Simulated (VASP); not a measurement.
Runs of VASP 6.6.1 on Lu. The structure is that of space group Pm-3m (No. 221), or close to it. The cells are those of the table. This isn't the form of Lu at room conditions, which is hcp.

```tsv
task	cell	cutoff (eV)	smearing	gap on the mesh (eV)	pressure (GPa)
relaxation of cell and atoms	relaxed from a = 3.220 Å, 1 atom	600	fermi-dirac 0.03 eV	none	0.0
electric field gradients	a = 3.266 Å, 1 atom	520	fermi-dirac 0.03 eV	none	-1.5
electric field gradients	a = 3.138 Å, 1 atom	520	fermi-dirac 0.03 eV	none	2.1
single point	a = 3.266 Å, 1 atom	520	fermi-dirac 0.03 eV	none	-1.5
single point	a = 3.235 Å, 1 atom	520	fermi-dirac 0.03 eV	none	-0.8
electric field gradients	a = 3.203 Å, 1 atom	520	fermi-dirac 0.03 eV	none	0.1
single point	a = 3.138 Å, 1 atom	520	fermi-dirac 0.03 eV	none	(a)
single point	a = 3.170 Å, 1 atom	520	fermi-dirac 0.03 eV	none	1.1
electric field gradients	a = 3.170 Å, 1 atom	520	fermi-dirac 0.03 eV	none	1.1
single point	a = 3.266 Å, 1 atom	520	tetrahedron	none	(b)
electric field gradients	a = 3.235 Å, 1 atom	520	fermi-dirac 0.03 eV	none	-0.8
electric field gradients	a = 3.138 Å, 1 atom	520	tetrahedron	none	2.4
```

Alike in all rows: level PBE; potentials or basis VASP PAW PBE potentials, release 64 (Lu); no spin polarisation; k mesh 13 × 13 × 13.

Problem. Fill in the values left out.

Solution. (a) 2.2; (b) -1.3.

Caveats: spin-orbit coupling is left out, which moves the levels of the heavy elements; tetrahedron occupations give inexact forces and stress in metals (at least some runs).

A k mesh can miss the band edges, and the runs leave out spin-orbit coupling on Lu.

A gap of «none» marks levels without a gap at the run's occupations.

Cost: 12 timed runs behind this needed 11 s to 1.8 min of wall time each (median 22 s), on one MPI rank of various AMD EPYC and Intel Xeon processors. Of these: PBE single point (5 runs), 11 to 38 s each; PBE cell relaxation, 1.8 min. Launch command: `mpirun -np 1 vasp_std > vasp.out`. The times give a sense of scale, and aren't a controlled comparison. The hosts were shared with other jobs, which can slow a run.
